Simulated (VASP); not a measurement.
# ZrNb2N3 (R-3m) in VASP: single point with PBE

Aim: the single point of ZrNb2N3 with PBE.

All numbers are computed with VASP 6.6.1; they aren't measurements. Logs are shortened: lines on timing, memory, paths and dates and some standing lists are left out, and cuts for length are marked.

### Step 1. The cell of the first run

The structure is trigonal, space group R-3m (No. 166). The conventional cell has a = 5.531 Å, b = 5.531 Å, c = 9.405 Å, α = 90.00°, β = 90.00°, γ = 120.00°. Within 3.0 Å of Zr (site symmetry -3m) lie 6 N at 2.24 Å and 2 Nb at 2.84 Å. Nb (site symmetry 3m) has 3 N at 2.04 Å within 2.7 Å. Within 2.8 Å of N (site symmetry 2/m) lie 2 Nb at 2.04 Å and 2 Zr at 2.24 Å and 4 N at 2.77 Å.

The cell was generated, and may not be a known phase.

### Step 2. Single point, PBE

The input, INCAR:

```
SYSTEM = ZrNb2N3
PREC = Accurate
ENCUT = 600
EDIFF = 1E-6
ISMEAR = 0
SIGMA = 0.15
LREAL = .False.
LASPH = .True.
NELM = 120
ALGO = Normal
ISIF = 2
LWAVE = .False.
LCHARG = .False.
GGA = PE
NBANDS = 36
GGA_COMPAT = .False.
```

The input, KPOINTS:

```
Automatic mesh
0
Gamma
  3 3 3
  0 0 0
```

The input, POSCAR:

```
ZrNb2N3
1.0
    2.7654677116      1.5966435290      3.1348377072
   -2.7654677116      1.5966435290      3.1348377072
    0.0000000000     -3.1932870542      3.1348377091
Zr Nb N
1 2 3
Direct
    0.5000000000      0.5000000000      0.5000000000
    0.1979566013      0.1979566013      0.1979566013
    0.8020433987      0.8020433987      0.8020433987
    0.0000000000      0.5000000000      0.5000000000
    0.5000000000      0.5000000000      0.0000000000
    0.5000000000      0.0000000000      0.5000000000
```

Potentials or basis: VASP PAW PBE potentials, release 64 (Zr_sv, Nb_sv, N).

On the command line:

```bash
$ cat potpaw_PBE.64/Zr_sv/POTCAR potpaw_PBE.64/Nb_sv/POTCAR potpaw_PBE.64/N/POTCAR > POTCAR
$ mpirun -np 1 vasp_std > vasp.out
```

OUTCAR:

```text
SYSTEM = ZrNb2N3
   PREC = Accurate
   ENCUT = 600
   EDIFF = 1E-6
   ISMEAR = 0
   LREAL = .False.
   LASPH = .True.
   NELM = 120
   ISIF = 2
   GGA = PE

 ion  position               nearest neighbor table
   1  0.500  0.500  0.500-   5 2.24   5 2.24   6 2.24   4 2.24   6 2.24   4 2.24   2 2.84   3 2.84
                             3 3.21   2 3.21   3 3.21   2 3.21   3 3.21   2 3.21
   2  0.198  0.198  0.198-   4 2.04   6 2.04   5 2.04   1 2.84   1 3.21   1 3.21   1 3.21
   3  0.802  0.802  0.802-   4 2.04   6 2.04   5 2.04   1 2.84   1 3.21   1 3.21   1 3.21
   4  0.000  0.500  0.500-   2 2.04   3 2.04   1 2.24   1 2.24
   5  0.500  0.500  0.000-   2 2.04   3 2.04   1 2.24   1 2.24
   6  0.500  0.000  0.500-   2 2.04   3 2.04   1 2.24   1 2.24

  LATTYP: Found a trigonal (rhomboedric) cell.
 ALAT       =     4.4748507990
 COS(alpha) =     0.2361465212

  Lattice vectors:

 A1 = (   2.7654677116,   1.5966435290,   3.1348377072)
 A2 = (  -2.7654677116,   1.5966435290,   3.1348377072)
 A3 = (   0.0000000000,  -3.1932870542,   3.1348377091)

Analysis of symmetry for initial positions (statically):
=====================================================================
 Subroutine PRICEL returns:
 Original cell was already a primitive cell.

 Routine SETGRP: Setting up the symmetry group for a
 trigonal (rhombohedral) supercell.

 Subroutine GETGRP returns: Found 12 space group operations
 (whereof 12 operations were pure point group operations)
 out of a pool of 12 trial point group operations.

The static configuration has the point symmetry D_3d.

Analysis of symmetry for dynamics (positions and initial velocities):
=====================================================================
 Subroutine PRICEL returns:
 Original cell was already a primitive cell.

 Routine SETGRP: Setting up the symmetry group for a
 trigonal (rhombohedral) supercell.

 Subroutine GETGRP returns: Found 12 space group operations
 (whereof 12 operations were pure point group operations)
 out of a pool of 12 trial point group operations.

The dynamic configuration has the point symmetry D_3d.

 Subroutine INISYM returns: Found 12 space group operations
 (whereof 12 operations are pure point group operations),
 and found     1 'primitive' translations

----------------------------------------------------------------------------------------

                                     Primitive cell

  volume of cell :      83.0506

  direct lattice vectors                    reciprocal lattice vectors
     2.765467712  1.596643529  3.134837707     0.180801243  0.104385646  0.106331927
    -2.765467712  1.596643529  3.134837707    -0.180801243  0.104385646  0.106331927
     0.000000000 -3.193287054  3.134837709     0.000000000 -0.208771293  0.106331927

  length of vectors
     4.474850799  4.474850799  4.474850799     0.234290271  0.234290271  0.234290271

  position of ions in fractional coordinates (direct lattice)
     0.500000000  0.500000000  0.500000000
     0.197956601  0.197956601  0.197956601
     0.802043399  0.802043399  0.802043399
     0.000000000  0.500000000  0.500000000
     0.500000000  0.500000000  0.000000000
     0.500000000  0.000000000  0.500000000

  ion indices of the primitive-cell ions
   primitive index   ion index
                 1           1
                 2           2
                 3           3
                 4           4
                 5           5
                 6           6

----------------------------------------------------------------------------------------

 KPOINTS: Automatic mesh

Automatic generation of k-mesh.
 Grid dimensions read from file:
 generate k-points for:    3    3    3

 Generating k-lattice:

  Cartesian coordinates                     Fractional coordinates (reciprocal lattice)
     0.060267081  0.034795215  0.035443976     0.333333333 -0.000000000  0.000000000
    -0.060267081  0.034795215  0.035443976    -0.000000000  0.333333333  0.000000000
     0.000000000 -0.069590431  0.035443976     0.000000000  0.000000000  0.333333333

  Length of vectors
     0.078096757  0.078096757  0.078096757

  Shift w.r.t. Gamma in fractional coordinates (k-lattice)
     0.000000000  0.000000000  0.000000000

 Subroutine IBZKPT returns following result:
 ===========================================

 Found      6 irreducible k-points:

 Following reciprocal coordinates:
            Coordinates               Weight
  0.000000  0.000000  0.000000      1.000000
  0.333333 -0.000000  0.000000      6.000000
  0.333333  0.333333  0.000000      6.000000
 -0.333333  0.333333  0.000000      6.000000
  0.333333  0.333333  0.333333      2.000000
 -0.333333  0.333333  0.333333      6.000000
   k-points           NKPTS =      6   k-points in BZ     NKDIM =      6   number of bands    NBANDS=     36
   number of dos      NEDOS =    301   number of ions     NIONS =      6
   total plane-waves  NPLWV =  46656
   dimension x,y,z NGX =    36 NGY =   36 NGZ =   36
   dimension x,y,z NGXF=    72 NGYF=   72 NGZF=   72
   ions per type =               1   2   3
   NGX,Y,Z   is equivalent  to a cutoff of  13.37, 13.37, 13.37 a.u.
   NGXF,Y,Z  is equivalent  to a cutoff of  26.75, 26.75, 26.75 a.u.
 SYSTEM =  ZrNb2N3
   PREC   = accura    normal or accurate (medium, high low for compatibility)
   ISTART =      0    job   : 0-new  1-cont  2-samecut
   ICHARG =      2    charge: 1-file 2-atom 10-const
   ISPIN  =      1    spin polarized calculation?
   LNONCOLLINEAR =      F non collinear calculations
   LSORBIT =      F    spin-orbit coupling
   LASPH  =      T    aspherical Exc in radial PAW
   ENCUT  =  600.0 eV  44.10 Ry    6.64 a.u.   8.94  8.94  8.94*2*pi/ulx,y,z
   NELM   =    120;   NELMIN=  2; NELMDL= -5     # of ELM steps
   EDIFF  = 0.1E-05   stopping-criterion for ELM
   LREAL  =      F    real-space projection
   EDIFFG = 0.1E-04   stopping-criterion for IOM
   NSW    =      0    number of steps for IOM
   IBRION =     -1    ionic relax: 0-MD 1-quasi-New 2-CG
   NFREE  =      0    steps in history (QN), initial steepest desc. (CG)
   ISIF   =      2    stress and relaxation
   ISYM   =      2    0-nonsym 1-usesym 2-fastsym
   POTIM  = 0.5000    time-step for ionic-motion
   TEBEG  =    0.0;   TEEND  =   0.0 temperature during run
   PSTRESS=    0.0 pullay stress
   NELECT =      53.0000    total number of electrons
   NUPDOWN=      -1.0000    fix difference up-down
   EMIN   =  10.00;   EMAX   =-10.00  energy-range for DOS
   EFERMI =   0.00;   METHOD = LEGACY
   ISMEAR =     0;   SIGMA  =   0.15  broadening in eV -4-tet -1-fermi 0-gaus
   EFERMI_NEDOS =   21; number of points for ismear=-14 and -15
   IALGO  =     38    algorithm
   IMIX   =      4    mixing-type and parameters
     AMIX     =   0.40;   BMIX     =  1.00
     AMIX_MAG =   1.60;   BMIX_MAG =  1.00
  volume/ion in A,a.u.               =      13.84        93.41
  Fermi-wavevector in a.u.,A,eV,Ry     =   1.409459  2.663492 27.028996  1.986575
  Thomas-Fermi vector in A             =   2.531513
   LORBIT       =      0    0 simple, 1 ext, 2 COOP (PROOUT), +10 PAW based schemes
   GGA     = PE    functional components
   LHFCALC =     F    Hartree Fock is set to
   AEXX    =    0.0000 exact exchange contribution
   IVDW    =     0    specifies the selected vdW correction
   LEPSILON=     F    determine dielectric tensor
   LRPA    =     F    only Hartree local field effects (RPA)
 non-spin polarized calculation
 Gauss-broadening in eV      SIGMA  =   0.15
  energy-cutoff  :      600.00
  volume of cell :       83.05
 maximum number of plane-waves:      2780
   NGX = 17   NGY = 17   NGZ = 17

 number of electron      53.0000000 magnetization

 Free energy of the ion-electron system (eV)
  ---------------------------------------------------
  ext. energy  EPLUGINS =         0.00000000
  ---------------------------------------------------
  free energy    TOTEN  =       -56.75064679 eV

  energy without entropy =      -56.72402995  energy(sigma->0) =      -56.73733837

 E-fermi :   9.4849     XC(G=0): -11.6794

 val. band max:        9.2857913260   @ k =   0.3333   0.3333   0.0000
 cond. band min:       9.5737658576   @ k =  -0.3333   0.3333   0.0000
 fundamental gap:      0.2879745315
 Fermi energy:         9.4848512786

 k-point     1 :       0.0000    0.0000    0.0000
  band No.  band energies     occupation
      1     -46.1517      2.00000
      2     -46.1130      2.00000
      3     -39.4832      2.00000
      4     -22.3808      2.00000
      5     -22.3702      2.00000
      6     -22.3700      2.00000
[... 28 lines left out ...]
     35      12.5214      0.00000
     36      13.6627      0.00000

 k-point     2 :       0.3333   -0.0000    0.0000
  band No.  band energies     occupation
      1     -46.1430      2.00000
      2     -46.1211      2.00000
      3     -39.4833      2.00000
      4     -22.3996      2.00000
      5     -22.3647      2.00000
      6     -22.3583      2.00000
[... 28 lines left out ...]
     35      12.4029      0.00000
     36      13.8784      0.00000

 k-point     3 :       0.3333    0.3333    0.0000
  band No.  band energies     occupation
      1     -46.1419      2.00000
      2     -46.1217      2.00000
      3     -39.4831      2.00000
      4     -22.4148      2.00000
      5     -22.4059      2.00000
      6     -22.3879      2.00000
[... 28 lines left out ...]
     35      13.1583      0.00000
     36      14.0748      0.00000

 k-point     4 :      -0.3333    0.3333    0.0000
  band No.  band energies     occupation
      1     -46.1327      2.00000
      2     -46.1308      2.00000
      3     -39.4833      2.00000
      4     -22.4098      2.00000
      5     -22.4003      2.00000
      6     -22.3684      2.00000
[... 28 lines left out ...]
     35      12.5994      0.00000
     36      13.3874      0.00000

 k-point     5 :       0.3333    0.3333    0.3333
  band No.  band energies     occupation
      1     -46.1474      2.00000
      2     -46.1157      2.00000
      3     -39.4826      2.00000
      4     -22.4393      2.00000
      5     -22.3544      2.00000
      6     -22.3544      2.00000
[... 28 lines left out ...]
     35      13.0209      0.00000
     36      13.1423      0.00000

 k-point     6 :      -0.3333    0.3333    0.3333
  band No.  band energies     occupation
      1     -46.1398      2.00000
      2     -46.1231      2.00000
      3     -39.4829      2.00000
      4     -22.4651      2.00000
      5     -22.3764      2.00000
      6     -22.3609      2.00000
[... 28 lines left out ...]
     35      13.3452      0.00000
     36      13.5135      0.00000

------------------------ aborting loop because EDIFF is reached ----------------------------------------

  FORCE on cell =-STRESS in cart. coord.  units (eV):
  Direction    XX          YY          ZZ          XY          YZ          ZX
  --------------------------------------------------------------------------------------
  -------------------------------------------------------------------------------------
  Total       -0.0208203     -0.0208203     -0.1361860      0.0000000     -0.0000000      0.0000000
  in kB       -0.4016567     -0.4016567     -2.6272435      0.0000000     -0.0000000      0.0000000
  external PRESSURE =      -1.1435189 kB  Pullay stress =       0.0000000 kB

 VOLUME and BASIS-vectors are now :
 -----------------------------------------------------------------------------
  energy-cutoff  :      600.00
  volume of cell :       83.05
      direct lattice vectors                 reciprocal lattice vectors
     2.765467712  1.596643529  3.134837707     0.180801243  0.104385646  0.106331927
    -2.765467712  1.596643529  3.134837707    -0.180801243  0.104385646  0.106331927
     0.000000000 -3.193287054  3.134837709     0.000000000 -0.208771293  0.106331927

 POSITION                                       TOTAL-FORCE (eV/Angst)
 -----------------------------------------------------------------------------------
      0.00000      0.00000      4.70226        -0.000000     -0.000000     -0.000000
      0.00000      0.00000      1.86169        -0.000000      0.000000      0.026803
      0.00000      0.00000      7.54283        -0.000000     -0.000000     -0.026803
     -1.38273     -0.79832      3.13484         0.000000     -0.000000     -0.000000
      0.00000      1.59664      3.13484        -0.000000     -0.000000     -0.000000
      1.38273     -0.79832      3.13484         0.000000     -0.000000     -0.000000
 -----------------------------------------------------------------------------------
    total drift:                               -0.000000      0.000000      0.000000

  FREE ENERGIE OF THE ION-ELECTRON SYSTEM (eV)
  ---------------------------------------------------
  free  energy   TOTEN  =       -56.7506467888 eV

  energy  without entropy=      -56.7240299483  energy(sigma->0) =      -56.73733837
```

Run time: 21 s. Hardware: 1 thread of Intel Xeon 8481C, shared host; peak memory 0.21 GiB.

Results:

```
Free energy            : -56.7506 eV
Pressure               : -0.1 GPa
Largest force          : 0.027 eV/Å
Band gap on the k mesh : zero (an odd number of electrons rules out a gap without spin polarisation)
```

Forces in eV/Å, atoms in the order of the input:
```
Zr   0.000  0.000  0.000
Nb   0.000  0.000  0.027
Nb   0.000  0.000 -0.027
N    0.000  0.000  0.000
N    0.000  0.000  0.000
N    0.000  0.000  0.000
```

Stress tensor (GPa, compression positive):
```
-0.04  0.00  0.00
 0.00 -0.04  0.00
 0.00  0.00 -0.26
```

Caveat: the k points lie up to 0.49 Å⁻¹ apart, too coarse for converged energies and pressures of a metal; an odd number of electrons without spin polarisation forces a metal; a magnetic or distorted state may lie lower.

The gap in the log of VASP goes by the Fermi energy; the results here count the filled bands.